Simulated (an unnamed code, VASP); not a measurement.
TlCl: VASP beside the unnamed code

```
Tl Cl
1.0
     3.83400    0.02875    0.02875
     0.02875    3.83400    0.02875
     0.02875    0.02875    3.83400
Tl Cl
1 1
Direct
  0.00000 0.00000 0.00000
  0.50000 0.50000 0.50000
```

Alike in both runs: task single point; functional PBE; k mesh 6 × 6 × 6; occupations fermi-dirac, width 0.05 eV; no spin polarisation.

```csv
,VASP,unnamed code
version,VASP 6.6.1,unnamed code
potentials or method,"VASP PAW PBE potentials, release 64 (Tl_d, Cl), cutoff 500 eV","plane waves, PAW"
valence electrons in the cell,20,20
```

|  | VASP | unnamed code | unnamed code less VASP |
| --- | --- | --- | --- |
| pressure (GPa) | 1.2 | 1.3 | +0.07 |
| traceless stress, the component that is largest in VASP (GPa) | -0.11 | -0.11 | 0.000 |

With one functional, cell and mesh, what is left measures potentials, basis and numerics.

Neither program's run includes spin-orbit coupling.
